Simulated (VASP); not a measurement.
# MnGa3 (Fm-3m) in VASP: notebook

The runs below take MnGa3 through single point, with PBE.

All numbers are computed with VASP 6.6.1; they aren't measurements. Logs are shortened: lines on timing, memory, paths and dates and some standing lists are left out, and cuts for length are marked.

**1. The cell of the first run**

The structure is cubic, space group Fm-3m (No. 225). Conventional cell: a = 6.209 Å, b = 6.209 Å, c = 6.209 Å, α = 90.00°, β = 90.00°, γ = 90.00°. Ga (site symmetry -43m) has 10 Ga at 2.69 to 3.10 Å and 4 Mn at 2.69 Å within 3.5 Å. Ga (site symmetry m-3m) has 8 Ga at 2.69 Å and 6 Mn at 3.10 Å within 3.5 Å. Within 3.5 Å of Mn (site symmetry m-3m) lie 14 Ga at 2.69 to 3.10 Å.

**2. Single point, PBE**

File INCAR:

```
  PREC = Accurate
  ENCUT = 520
  EDIFF = 1E-6
  ISMEAR = 0
  SIGMA = 0.1
  LREAL = F
  LASPH = T
  NELM = 80
  ALGO = Fast
  ISIF = 2
  LWAVE = F
  LCHARG = F
  GGA = PE
  NBANDS = 34
```

File KPOINTS:

```
Automatic mesh
0
Gamma
  12 12 12
```

File POSCAR:

```
MnGa3
1.0
    0.0000000000      3.1043001662      3.1043001662
    3.1043001662      0.0000000000      3.1043001662
    3.1043001662      3.1043001662      0.0000000000
Ga Mn
3 1
Direct
    0.2500000000      0.2500000000      0.2500000000
    0.7500000000      0.7500000000      0.7500000000
    0.5000000000      0.5000000000      0.5000000000
    0.0000000000      0.0000000000      0.0000000000
```

Potentials or basis: VASP PAW PBE potentials, release 64 (Ga_d, Mn_pv).

Command:

```
$ cat potpaw_PBE.64/Ga_d/POTCAR potpaw_PBE.64/Mn_pv/POTCAR > POTCAR
$ mpirun -np 1 vasp_std > vasp.out
```

OUTCAR:

```text
PREC = Accurate
   ENCUT = 520
   EDIFF = 1E-6
   ISMEAR = 0
   LREAL = F
   LASPH = T
   NELM = 80
   ISIF = 2
   GGA = PE

 ion  position               nearest neighbor table
   1  0.250  0.250  0.250-   4 2.69   4 2.69   4 2.69   3 2.69   4 2.69   3 2.69   3 2.69   3 2.69

   2  0.750  0.750  0.750-   3 2.69   3 2.69   3 2.69   3 2.69   4 2.69   4 2.69   4 2.69   4 2.69

   3  0.500  0.500  0.500-   1 2.69   1 2.69   1 2.69   1 2.69   2 2.69   2 2.69   2 2.69   2 2.69

   4  0.000  0.000  0.000-   2 2.69   2 2.69   2 2.69   1 2.69   2 2.69   1 2.69   1 2.69   1 2.69

  LATTYP: Found a face centered cubic cell.
 ALAT       =     6.2086003324

  Lattice vectors:

 A1 = (   0.0000000000,   3.1043001662,   3.1043001662)
 A2 = (   3.1043001662,   0.0000000000,   3.1043001662)
 A3 = (   3.1043001662,   3.1043001662,   0.0000000000)

Analysis of symmetry for initial positions (statically):
=====================================================================
 Subroutine PRICEL returns:
 Original cell was already a primitive cell.

 Routine SETGRP: Setting up the symmetry group for a
 face centered cubic supercell.

 Subroutine GETGRP returns: Found 48 space group operations
 (whereof 48 operations were pure point group operations)
 out of a pool of 48 trial point group operations.

The static configuration has the point symmetry O_h .

Analysis of symmetry for dynamics (positions and initial velocities):
=====================================================================
 Subroutine PRICEL returns:
 Original cell was already a primitive cell.

 Routine SETGRP: Setting up the symmetry group for a
 face centered cubic supercell.

 Subroutine GETGRP returns: Found 48 space group operations
 (whereof 48 operations were pure point group operations)
 out of a pool of 48 trial point group operations.

The dynamic configuration has the point symmetry O_h .

 Subroutine INISYM returns: Found 48 space group operations
 (whereof 48 operations are pure point group operations),
 and found     1 'primitive' translations

----------------------------------------------------------------------------------------

                                     Primitive cell

[... 91 lines left out ...]
   LASPH  =      T    aspherical Exc in radial PAW
   ENCUT  =  520.0 eV  38.22 Ry    6.18 a.u.   8.16  8.16  8.16*2*pi/ulx,y,z
   NELM   =     80;   NELMIN=  2; NELMDL= -5     # of ELM steps
   EDIFF  = 0.1E-05   stopping-criterion for ELM
   LREAL  =      F    real-space projection
   EDIFFG = 0.1E-04   stopping-criterion for IOM
   NSW    =      0    number of steps for IOM
   IBRION =     -1    ionic relax: 0-MD 1-quasi-New 2-CG
   NFREE  =      0    steps in history (QN), initial steepest desc. (CG)
   ISIF   =      2    stress and relaxation
   ISYM   =      2    0-nonsym 1-usesym 2-fastsym
   POTIM  = 0.5000    time-step for ionic-motion
   TEBEG  =    0.0;   TEEND  =   0.0 temperature during run
   PSTRESS=    0.0 pullay stress
   NELECT =      52.0000    total number of electrons
   NUPDOWN=      -1.0000    fix difference up-down
   EMIN   =  10.00;   EMAX   =-10.00  energy-range for DOS
   EFERMI =   0.00;   METHOD = LEGACY
   ISMEAR =     0;   SIGMA  =   0.10  broadening in eV -4-tet -1-fermi 0-gaus
   EFERMI_NEDOS =   21; number of points for ismear=-14 and -15
   IALGO  =     68    algorithm
   IMIX   =      4    mixing-type and parameters
     AMIX     =   0.40;   BMIX     =  1.00
     AMIX_MAG =   1.60;   BMIX_MAG =  1.00
  volume/ion in A,a.u.               =      14.96       100.94
  Fermi-wavevector in a.u.,A,eV,Ry     =   1.562316  2.952349 33.209530  2.440832
  Thomas-Fermi vector in A             =   2.665252
   LORBIT       =      0    0 simple, 1 ext, 2 COOP (PROOUT), +10 PAW based schemes
   GGA     = PE    functional components
   LHFCALC =     F    Hartree Fock is set to
   AEXX    =    0.0000 exact exchange contribution
   IVDW    =     0    specifies the selected vdW correction
   LEPSILON=     F    determine dielectric tensor
   LRPA    =     F    only Hartree local field effects (RPA)
 non-spin polarized calculation
 RMM-DIIS sequential band-by-band and
 Gauss-broadening in eV      SIGMA  =   0.10
  energy-cutoff  :      520.00
  volume of cell :       59.83
 maximum number of plane-waves:      1639
 NGX is ok and might be reduce to    36
   NGX = 17   NGY = 17   NGZ = 17

 number of electron      51.9999985 magnetization

 Free energy of the ion-electron system (eV)
  ---------------------------------------------------
  ext. energy  EPLUGINS =         0.00000000
  ---------------------------------------------------
  free energy    TOTEN  =       -16.07696130 eV

  energy without entropy =      -16.05579242  energy(sigma->0) =      -16.06637686

 E-fermi :   7.6333     XC(G=0): -12.1954

 val. band max:        7.6131795842   @ k =  -0.1667   0.2500   0.0833
 cond. band min:       7.6372384145   @ k =  -0.3333   0.4167   0.0833
 fundamental gap:      0.0240588302
 Fermi energy:         7.6332520868

 k-point     1 :       0.0000    0.0000    0.0000
  band No.  band energies     occupation
      1     -39.7673      2.00000
      2     -39.7673      2.00000
      3     -39.7673      2.00000
      4      -7.7013      2.00000
      5      -7.7013      2.00000
      6      -7.6813      2.00000
[... 877 lines left out ...]
     33      13.7592      0.00000
     34      14.3099      0.00000

 [... further k-points ...]

------------------------ aborting loop because EDIFF is reached ----------------------------------------

  FORCE on cell =-STRESS in cart. coord.  units (eV):
  Direction    XX          YY          ZZ          XY          YZ          ZX
  --------------------------------------------------------------------------------------
  -------------------------------------------------------------------------------------
  Total        0.0695402      0.0695402      0.0695402      0.0000000      0.0000000     -0.0000000
  in kB        1.8621950      1.8621950      1.8621950      0.0000000      0.0000000     -0.0000000
  external PRESSURE =       1.8621950 kB  Pullay stress =       0.0000000 kB

 VOLUME and BASIS-vectors are now :
 -----------------------------------------------------------------------------
  energy-cutoff  :      520.00
  volume of cell :       59.83
      direct lattice vectors                 reciprocal lattice vectors
     0.000000000  3.104300166  3.104300166    -0.161066899  0.161066899  0.161066899
     3.104300166  0.000000000  3.104300166     0.161066899 -0.161066899  0.161066899
     3.104300166  3.104300166  0.000000000     0.161066899  0.161066899 -0.161066899

 POSITION                                       TOTAL-FORCE (eV/Angst)
 -----------------------------------------------------------------------------------
      1.55215      1.55215      1.55215        -0.000000     -0.000000     -0.000000
      4.65645      4.65645      4.65645         0.000000      0.000000      0.000000
      3.10430      3.10430      3.10430        -0.000000      0.000000     -0.000000
      0.00000      0.00000      0.00000        -0.000000      0.000000     -0.000000
 -----------------------------------------------------------------------------------
    total drift:                                0.000000      0.000000      0.000000

  FREE ENERGIE OF THE ION-ELECTRON SYSTEM (eV)
  ---------------------------------------------------
  free  energy   TOTEN  =       -16.0769612960 eV

  energy  without entropy=      -16.0557924183  energy(sigma->0) =      -16.06637686
```

stdout:

```text
POSCAR found type information on POSCAR GaMn
 POSCAR found :  2 types and       4 ions
 scaLAPACK will be used
 LDA part: xc-table for (Slater+PW92), standard interpolation
 POSCAR, INCAR and KPOINTS ok, starting setup
 FFT: planning ... GRIDC
 FFT: planning ... GRID_SOFT
 FFT: planning ... GRID
 WAVECAR not read
 entering main loop
WARNING in EDDRMM: call to ZHEGV failed, returncode =   8  4     31
```

Wall time 85 s (1 thread of Intel Xeon 6975P-C (Granite Rapids), shared host); peak memory 0.28 GiB.

What came out:

| Property | Result |
| --- | --- |
| Free energy | -16.0770 eV |
| Pressure | 0.2 GPa |
| Band gap on the k mesh | zero (bands 26 and 27 overlap by 1.00 eV) |

Levels at points of the mesh, in eV from the Fermi level:
| k point | band 22 | band 23 | band 24 | band 25 | band 26 | band 27 | band 28 | band 29 | band 30 | band 31 |
| --- | --- | --- | --- | --- | --- | --- | --- | --- | --- | --- |
| (0.00, 0.00, 0.00) | -2.32 | -1.21 | -0.55 | -0.55 | 0.66 | 0.66 | 0.66 | 1.01 | 3.09 | 3.09 |
| (0.50, 0.00, 0.00) | -2.74 | -1.75 | -0.97 | -0.48 | -0.48 | 0.27 | 0.27 | 1.94 | 1.94 | 2.81 |
| (0.50, 0.50, 0.00) | -3.81 | -3.81 | -1.44 | -0.50 | -0.50 | -0.32 | 0.62 | 1.42 | 7.41 | 7.41 |

Caveat: the run has no spin polarisation. Spin polarisation is off, so any magnetic state and its effect on volume and gap are missing.

(Continued in part 2 of 2.)

The gap in the log of VASP goes by the Fermi energy; the results here count the filled bands.